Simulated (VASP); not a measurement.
Ru2C: relaxation of cell and atoms with PBE

Crystal: Ru2C.

```
Ru C
1.0
     0.00000    2.66300    2.66300
     2.66300    0.00000    2.66300
     2.66300    2.66300    0.00000
Ru C
2 1
Cartesian
  0.0000 0.0000 0.0000
  3.9945 3.9945 3.9945
  2.6630 2.6630 2.6630
```

The cell was generated, and may not be a known phase.

```yaml
Program: VASP 6.6.1
Task: relaxation of cell and atoms
Functional: PBE
Potentials_or_basis: VASP PAW PBE potentials, release 64 (Ru_pv, C)
Cutoff: 600 eV
k_mesh: 6 × 6 × 6
Occupations: gaussian, width 0.2 eV
Spin: no spin polarisation
Dipole_correction: no
Further_INCAR_settings: ALGO = Normal; EDIFF = 1e-07; IBRION = 2; EDIFFG = -0.08; NSW = 36; ISIF = 3
```

```yaml
Relaxed_volume: 13.47 Å³/atom
Relaxed_cell: a = 3.852 Å, b = 3.852 Å, c = 3.852 Å, α = 60.00°, β = 60.00°, γ = 60.00°
Space_group_after_relaxing_to_0.1_Å: F-43m (No. 216)
Energy_gained_by_relaxing: 44.1 meV/atom
Ionic_steps: 3
Pressure_after_relaxing: -0.7 GPa
Band_gap_on_the_k_mesh: zero (bands 16 and 17 overlap by 1.77 eV)
```

The path:
| step | energy change (eV) | largest force (eV/Å) | pressure (GPa) | volume (Å³) |
| --- | --- | --- | --- | --- |
| 1 | 0.0000 | 0.0000 | 17.96 | 37.77 |
| 2 | 0.3395 | 0.0000 | -23.16 | 46.02 |
| 3 | -0.1323 | 0.0000 | -0.68 | 40.40 |

Final structure:
```cif
data_structure
_symmetry_space_group_name_H-M 'P 1'
_symmetry_Int_Tables_number 1
_cell_length_a 3.8515
_cell_length_b 3.8515
_cell_length_c 3.8515
_cell_angle_alpha 60.000
_cell_angle_beta 60.000
_cell_angle_gamma 60.000
_cell_volume 40.40
loop_
_atom_site_label
_atom_site_type_symbol
_atom_site_fract_x
_atom_site_fract_y
_atom_site_fract_z
_atom_site_occupancy
Ru1 Ru 0.00000 0.00000 0.00000 1
Ru2 Ru 0.75000 0.75000 0.75000 1
C1 C 0.50000 0.50000 0.50000 1
```

Levels at points of the mesh, in eV from the Fermi level:
| k point | band 14 | band 15 | band 16 | band 17 | band 18 | band 19 |
| --- | --- | --- | --- | --- | --- | --- |
| (0.00, 0.00, 0.00) | -2.30 | -2.30 | 0.73 | 1.17 | 1.17 | 2.57 |
| (0.50, 0.00, 0.00) | -0.79 | -0.79 | 0.20 | 0.20 | 0.45 | 2.82 |
| (0.50, 0.50, 0.00) | -2.03 | -1.91 | -1.91 | -0.70 | 0.99 | 1.14 |

Run time: 89 s on 1 thread of Intel Xeon 8481C (shared host), peak memory 0.18 GiB.
